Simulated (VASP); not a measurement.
# CuRu (Fm-3m) in VASP: further runs, part 2 of 2

VASP 6.6.1. The steps go on from the part before.

## Step 4: Single point, PBE

This run uses another cell than the first one, of 14.75 Å³/atom.

INCAR reads:

```
SYSTEM = CuRu
PREC = Accurate
ENCUT = 600
EDIFF = 1E-6
ISMEAR = 0
SIGMA = 0.1
LREAL = .False.
LASPH = .True.
NELM = 120
ALGO = Normal
ISIF = 2
LWAVE = .False.
LCHARG = .False.
GGA = PE
NBANDS = 20
GGA_COMPAT = .False.
```

KPOINTS reads:

```
Automatic mesh
0
Gamma
  6 6 6
  0 0 0
```

POSCAR reads:

```
CuRu
1.0
    0.0000000000      2.4526804143      2.4526804143
    2.4526804143      0.0000000000      2.4526804143
    2.4526804143      2.4526804143      0.0000000000
Cu Ru
1 1
Direct
    0.5000000000      0.5000000000      0.5000000000
    0.0000000000      0.0000000000      0.0000000000
```

Potentials or basis: VASP PAW PBE potentials, release 64 (Cu, Ru_pv).

Command:

```bash
cat potpaw_PBE.64/Cu/POTCAR potpaw_PBE.64/Ru_pv/POTCAR > POTCAR
mpirun -np 1 vasp_std > vasp.out
```

OUTCAR:

```text
SYSTEM = CuRu
   PREC = Accurate
   ENCUT = 600
   EDIFF = 1E-6
   ISMEAR = 0
   LREAL = .False.
   LASPH = .True.
   NELM = 120
   ISIF = 2
   GGA = PE

 ion  position               nearest neighbor table
   1  0.500  0.500  0.500-   2 2.45   2 2.45   2 2.45   2 2.45   2 2.45   2 2.45
   2  0.000  0.000  0.000-   1 2.45   1 2.45   1 2.45   1 2.45   1 2.45   1 2.45

  LATTYP: Found a face centered cubic cell.
 ALAT       =     4.9053608286

  Lattice vectors:

 A1 = (   0.0000000000,   2.4526804143,   2.4526804143)
 A2 = (   2.4526804143,   0.0000000000,   2.4526804143)
 A3 = (   2.4526804143,   2.4526804143,   0.0000000000)

Analysis of symmetry for initial positions (statically):
=====================================================================
 Subroutine PRICEL returns:
 Original cell was already a primitive cell.

 Routine SETGRP: Setting up the symmetry group for a
 face centered cubic supercell.

 Subroutine GETGRP returns: Found 48 space group operations
 (whereof 48 operations were pure point group operations)
 out of a pool of 48 trial point group operations.

The static configuration has the point symmetry O_h .

Analysis of symmetry for dynamics (positions and initial velocities):
=====================================================================
 Subroutine PRICEL returns:
 Original cell was already a primitive cell.

 Routine SETGRP: Setting up the symmetry group for a
 face centered cubic supercell.

 Subroutine GETGRP returns: Found 48 space group operations
 (whereof 48 operations were pure point group operations)
 out of a pool of 48 trial point group operations.

The dynamic configuration has the point symmetry O_h .

 Subroutine INISYM returns: Found 48 space group operations
 (whereof 48 operations are pure point group operations),
 and found     1 'primitive' translations

----------------------------------------------------------------------------------------

                                     Primitive cell

  volume of cell :      29.5089

  direct lattice vectors                    reciprocal lattice vectors
     0.000000000  2.452680414  2.452680414    -0.203858602  0.203858602  0.203858602
     2.452680414  0.000000000  2.452680414     0.203858602 -0.203858602  0.203858602
     2.452680414  2.452680414  0.000000000     0.203858602  0.203858602 -0.203858602

  length of vectors
     3.468613906  3.468613906  3.468613906     0.353093456  0.353093456  0.353093456

  position of ions in fractional coordinates (direct lattice)
     0.500000000  0.500000000  0.500000000
     0.000000000  0.000000000  0.000000000

  ion indices of the primitive-cell ions
   primitive index   ion index
                 1           1
                 2           2

----------------------------------------------------------------------------------------

 KPOINTS: Automatic mesh

Automatic generation of k-mesh.
 Grid dimensions read from file:
 generate k-points for:    6    6    6

 Generating k-lattice:

  Cartesian coordinates                     Fractional coordinates (reciprocal lattice)
    -0.033976434  0.033976434  0.033976434     0.166666667  0.000000000  0.000000000
     0.033976434 -0.033976434  0.033976434     0.000000000  0.166666667  0.000000000
     0.033976434  0.033976434 -0.033976434     0.000000000  0.000000000  0.166666667

  Length of vectors
     0.058848909  0.058848909  0.058848909

  Shift w.r.t. Gamma in fractional coordinates (k-lattice)
     0.000000000  0.000000000  0.000000000

 Subroutine IBZKPT returns following result:
 ===========================================

 Found     16 irreducible k-points:

 Following reciprocal coordinates:
            Coordinates               Weight
  0.000000  0.000000  0.000000      1.000000
  0.166667  0.000000  0.000000      8.000000
  0.333333  0.000000  0.000000      8.000000
  0.500000  0.000000  0.000000      4.000000
  0.166667  0.166667  0.000000      6.000000
  0.333333  0.166667  0.000000     24.000000
[... 8 lines left out ...]
 -0.333333  0.333333  0.166667     24.000000
 -0.333333  0.500000  0.166667     12.000000
   k-points           NKPTS =     16   k-points in BZ     NKDIM =     16   number of bands    NBANDS=     20
   number of dos      NEDOS =    301   number of ions     NIONS =      2
   total plane-waves  NPLWV =  21952
   dimension x,y,z NGX =    28 NGY =   28 NGZ =   28
   dimension x,y,z NGXF=    56 NGYF=   56 NGZF=   56
   ions per type =               1   1
   NGX,Y,Z   is equivalent  to a cutoff of  13.42, 13.42, 13.42 a.u.
   NGXF,Y,Z  is equivalent  to a cutoff of  26.84, 26.84, 26.84 a.u.
 SYSTEM =  CuRu
   PREC   = accura    normal or accurate (medium, high low for compatibility)
   ISTART =      0    job   : 0-new  1-cont  2-samecut
   ICHARG =      2    charge: 1-file 2-atom 10-const
   ISPIN  =      1    spin polarized calculation?
   LNONCOLLINEAR =      F non collinear calculations
   LSORBIT =      F    spin-orbit coupling
   LASPH  =      T    aspherical Exc in radial PAW
   ENCUT  =  600.0 eV  44.10 Ry    6.64 a.u.   6.93  6.93  6.93*2*pi/ulx,y,z
   NELM   =    120;   NELMIN=  2; NELMDL= -5     # of ELM steps
   EDIFF  = 0.1E-05   stopping-criterion for ELM
   LREAL  =      F    real-space projection
   EDIFFG = 0.1E-04   stopping-criterion for IOM
   NSW    =      0    number of steps for IOM
   IBRION =     -1    ionic relax: 0-MD 1-quasi-New 2-CG
   NFREE  =      0    steps in history (QN), initial steepest desc. (CG)
   ISIF   =      2    stress and relaxation
   ISYM   =      2    0-nonsym 1-usesym 2-fastsym
   POTIM  = 0.5000    time-step for ionic-motion
   TEBEG  =    0.0;   TEEND  =   0.0 temperature during run
   PSTRESS=    0.0 pullay stress
   NELECT =      25.0000    total number of electrons
   NUPDOWN=      -1.0000    fix difference up-down
   EMIN   =  10.00;   EMAX   =-10.00  energy-range for DOS
   EFERMI =   0.00;   METHOD = LEGACY
   ISMEAR =     0;   SIGMA  =   0.10  broadening in eV -4-tet -1-fermi 0-gaus
   EFERMI_NEDOS =   21; number of points for ismear=-14 and -15
   IALGO  =     38    algorithm
   IMIX   =      4    mixing-type and parameters
     AMIX     =   0.40;   BMIX     =  1.00
     AMIX_MAG =   1.60;   BMIX_MAG =  1.00
  volume/ion in A,a.u.               =      14.75        99.57
  Fermi-wavevector in a.u.,A,eV,Ry     =   1.549068  2.927314 32.648707  2.399612
  Thomas-Fermi vector in A             =   2.653928
   LORBIT       =      0    0 simple, 1 ext, 2 COOP (PROOUT), +10 PAW based schemes
   GGA     = PE    functional components
   LHFCALC =     F    Hartree Fock is set to
   AEXX    =    0.0000 exact exchange contribution
   IVDW    =     0    specifies the selected vdW correction
   LEPSILON=     F    determine dielectric tensor
   LRPA    =     F    only Hartree local field effects (RPA)
 non-spin polarized calculation
 Gauss-broadening in eV      SIGMA  =   0.10
  energy-cutoff  :      600.00
  volume of cell :       29.51
 maximum number of plane-waves:      1002
   NGX = 13   NGY = 13   NGZ = 13

 number of electron      24.9999988 magnetization

 Free energy of the ion-electron system (eV)
  ---------------------------------------------------
  ext. energy  EPLUGINS =         0.00000000
  ---------------------------------------------------
  free energy    TOTEN  =       -10.54633215 eV

  energy without entropy =      -10.51220522  energy(sigma->0) =      -10.52926869

 E-fermi :   7.8202     XC(G=0): -12.5084

 val. band max:        7.8047773522   @ k =   0.1667   0.1667   0.0000
 cond. band min:       7.8418237175   @ k =  -0.3333   0.3333   0.1667
 fundamental gap:      0.0370463653
 Fermi energy:         7.8202361714

 k-point     1 :       0.0000    0.0000    0.0000
  band No.  band energies     occupation
      1     -34.3059      2.00000
      2     -34.3059      2.00000
      3     -34.3059      2.00000
      4       0.5905      2.00000
      5       3.6139      2.00000
      6       3.6139      2.00000
[... 12 lines left out ...]
     19      19.5776      0.00000
     20      26.2053      0.00000
[... 323 lines left out ...]
 k-point    16 :      -0.3333    0.5000    0.1667
  band No.  band energies     occupation
      1     -34.3615      2.00000
      2     -34.3424      2.00000
      3     -34.3355      2.00000
      4       3.5911      2.00000
      5       3.7780      2.00000
      6       4.4082      2.00000
[... 12 lines left out ...]
     19      22.2968      0.00000
     20      22.8325      0.00000

------------------------ aborting loop because EDIFF is reached ----------------------------------------

  FORCE on cell =-STRESS in cart. coord.  units (eV):
  Direction    XX          YY          ZZ          XY          YZ          ZX
  --------------------------------------------------------------------------------------
  -------------------------------------------------------------------------------------
  Total       -0.0172321     -0.0172321     -0.0172321      0.0000000     -0.0000000      0.0000000
  in kB       -0.9356128     -0.9356128     -0.9356128      0.0000000     -0.0000000      0.0000000
  external PRESSURE =      -0.9356128 kB  Pullay stress =       0.0000000 kB

 VOLUME and BASIS-vectors are now :
 -----------------------------------------------------------------------------
  energy-cutoff  :      600.00
  volume of cell :       29.51
      direct lattice vectors                 reciprocal lattice vectors
     0.000000000  2.452680414  2.452680414    -0.203858602  0.203858602  0.203858602
     2.452680414  0.000000000  2.452680414     0.203858602 -0.203858602  0.203858602
     2.452680414  2.452680414  0.000000000     0.203858602  0.203858602 -0.203858602

 POSITION                                       TOTAL-FORCE (eV/Angst)
 -----------------------------------------------------------------------------------
      2.45268      2.45268      2.45268        -0.000000      0.000000      0.000000
      0.00000      0.00000      0.00000         0.000000     -0.000000     -0.000000
 -----------------------------------------------------------------------------------
    total drift:                                0.000000      0.000000      0.000000

  FREE ENERGIE OF THE ION-ELECTRON SYSTEM (eV)
  ---------------------------------------------------
  free  energy   TOTEN  =       -10.5463321461 eV

  energy  without entropy=      -10.5122052250  energy(sigma->0) =      -10.52926869
```

stdout:

```text
POSCAR found type information on POSCAR CuRu
 POSCAR found :  2 types and       2 ions
 scaLAPACK will be used
 LDA part: xc-table for (Slater+PW92), standard interpolation
 POSCAR, INCAR and KPOINTS ok, starting setup
 FFT: planning ... GRIDC
 FFT: planning ... GRID_SOFT
 FFT: planning ... GRID
 WAVECAR not read
 entering main loop
```

It took 15 s on 1 thread of Intel Xeon 8481C, shared host; peak memory 0.16 GiB.

What came out:

```yaml
Free_energy: -10.5463 eV
Pressure: -0.1 GPa
Band_gap_on_the_k_mesh: zero (an odd number of electrons rules out a gap without spin polarisation)
```

Levels at points of the mesh, in eV from the Fermi level:
```tsv
k point	band 9	band 10	band 11	band 12	band 13	band 14	band 15	band 16
(0.00, 0.00, 0.00)	-3.75	0.06	0.06	0.06	1.21	1.21	10.62	10.62
(0.50, 0.00, 0.00)	-2.39	-2.05	-2.05	-0.96	-0.15	-0.15	2.17	11.70
(0.50, 0.50, 0.00)	-2.27	-0.31	-0.14	0.21	0.21	1.35	5.26	5.26
```

Caveat: the k points lie up to 0.37 Å⁻¹ apart, too coarse for converged energies and pressures of a metal; an empty level that is flat over the whole mesh can mark a ghost state of the potentials, or a narrow d or f band.

## Step 5: Single point, PBE, collinear spin, ferromagnetic start

This run uses another cell than the first one, of 14.75 Å³/atom.

INCAR reads:

```
  PREC = Accurate
  ENCUT = 600
  EDIFF = 1E-6
  ISMEAR = 0
  SIGMA = 0.1
  LREAL = F
  LASPH = T
  NELM = 200
  ALGO = Normal
  ISIF = 2
  LWAVE = F
  LCHARG = F
  ISPIN = 2
  MAGMOM = 0 1
  LORBIT = 11
  LMAXMIX = 4
  GGA = PE
  NBANDS = 24
  GGA_COMPAT = F
```

KPOINTS reads:

```
Automatic mesh
0
Gamma
  6 6 6
```

POSCAR is that of step 4.

Command:

```bash
cat potpaw_PBE.64/Cu/POTCAR potpaw_PBE.64/Ru_pv/POTCAR > POTCAR
mpirun -np 1 vasp_std > vasp.out
```

It took 25 s on 1 thread of Intel Xeon 8481C, shared host; peak memory 0.18 GiB.

It converged, with:

* Free energy: -10.6140 eV
* Pressure: 1.8 GPa
* Band gap on the k mesh: zero (filled and empty bands overlap)
* Net moment: 1.02 μB per cell
* Site moments: Cu +0.02; Ru +1.01 μB
* Valence electrons inside the program's atomic spheres: Cu 10.12; Ru 12.46

Levels at points of the mesh, in eV from the Fermi level:
Spin up:
```
           k point  band 10  band 11  band 12  band 13  band 14  band 15  band 16  band 17
(0.00, 0.00, 0.00)    -0.47    -0.47    -0.47     0.82     0.82    10.41    10.41    10.41
(0.50, 0.00, 0.00)    -2.50    -2.50    -1.21    -0.76    -0.76     1.65    10.92    11.48
(0.50, 0.50, 0.00)    -0.61    -0.54    -0.47    -0.47     0.94     4.89     5.02     5.02
```
Spin down:
```csv
k point,band 9,band 10,band 11,band 12,band 13,band 14,band 15,band 16
"(0.00, 0.00, 0.00)",-3.85,0.15,0.15,0.15,1.16,1.16,10.38,10.38
"(0.50, 0.00, 0.00)",-2.61,-2.03,-2.03,-1.18,0.05,0.05,2.29,11.45
"(0.50, 0.50, 0.00)",-2.47,-0.55,-0.12,0.47,0.47,1.31,5.04,5.04
```

Caveat: the k points lie up to 0.37 Å⁻¹ apart, too coarse for converged energies and pressures of a metal; an empty level that is flat over the whole mesh can mark a ghost state of the potentials, or a narrow d or f band.

## Step 6: Summary

| task | spin | cell | gap on the mesh (eV) | pressure (GPa) |
| --- | --- | --- | --- | --- |
| relaxation of cell and atoms | off | relaxed from a = 3.312 Å, angles 60.0°, 2 atoms | none | -0.2 |
| single point | off | a = 3.312 Å, angles 60.0°, 2 atoms | none | 31.8 |
| single point | off | a = 3.469 Å, angles 60.0°, 2 atoms | none | -0.1 |
| single point | collinear, ferromagnetic start | a = 3.469 Å, angles 60.0°, 2 atoms | none | 1.8 |

Alike in all rows: level PBE; potentials or basis VASP PAW PBE potentials, release 64 (Cu, Ru_pv); k mesh 6 × 6 × 6; cutoff (eV) 600; smearing gaussian 0.1 eV.

Caveats: all runs use coarse meshes; an empty level that is flat over the whole mesh can mark a ghost state of the potentials, or a narrow d or f band (at least some runs); the volume moved by over 15 % at a fixed basis, so the end points are rough (at least some runs).

Absolute energies hang on the potentials; compare differences alone.

The gap in the log of VASP goes by the Fermi energy; the results here count the filled bands.